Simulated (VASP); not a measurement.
Crystal: ZnS7.

```
CELL_PARAMETERS angstrom
5.55000 0.00000 0.00000
0.00000 5.55000 0.00000
0.00000 0.00000 5.55000
ATOMIC_POSITIONS crystal
Zn 0.00000 0.00000 0.00000
S 0.50000 0.00000 0.00000
S 0.50000 0.00000 0.50000
S 0.50000 0.50000 0.50000
S 0.00000 0.50000 0.50000
S 0.50000 0.50000 0.00000
S 0.00000 0.50000 0.00000
S 0.00000 0.00000 0.50000
```

- Program: VASP 6.6.1
- Task: relaxation of cell and atoms
- Functional: PBE
- Potentials or basis: VASP PAW PBE potentials, release 64 (Zn, S)
- Cutoff: 500 eV
- k mesh: 3 × 3 × 3
- Occupations: gaussian, width 0.2 eV
- Spin: no spin polarisation

At the start: pressure -11.0 GPa; volume 21.37 Å³/atom.

**Question.** How do energy, volume and symmetry change on relaxing?

**Answer.** Over 3 steps the energy falls by 192.6 meV/atom and the volume is 16.87 Å³/atom (-21.1 %); space group Pm-3m (No. 221, to 0.1 Å) before and after.

Step by step:
| step | energy change (eV) | largest force (eV/Å) | pressure (GPa) | volume (Å³) |
| --- | --- | --- | --- | --- |
| 1 | 0.0000 | 0.0000 | -11.00 | 170.95 |
| 2 | -1.5313 | 0.0000 | -1.30 | 137.15 |
| 3 | -1.5408 | 0.0000 | -0.06 | 134.94 |

Final structure:
```
Zn S
1.0
     5.12920    0.00000    0.00000
     0.00000    5.12920    0.00000
     0.00000    0.00000    5.12920
Zn S
1 7
Direct
  0.00000 0.00000 0.00000
  0.50000 0.00000 0.00000
  0.50000 0.00000 0.50000
  0.50000 0.50000 0.50000
  0.00000 0.50000 0.50000
  0.50000 0.50000 0.00000
  0.00000 0.50000 0.00000
  0.00000 0.00000 0.50000
```

Caveat: the k points lie up to 0.41 Å⁻¹ apart in the final cell, too coarse for converged energies and pressures of a metal; the volume moved by over 15 % at a fixed basis, so the end points are rough.

Cost: the PBE cell relaxation behind this (8 atoms in its input) took 64 s on one MPI rank of Intel Xeon (Emerald Rapids). Launch command: `mpirun -np 1 vasp_std > vasp.out`. The host was shared with other jobs.
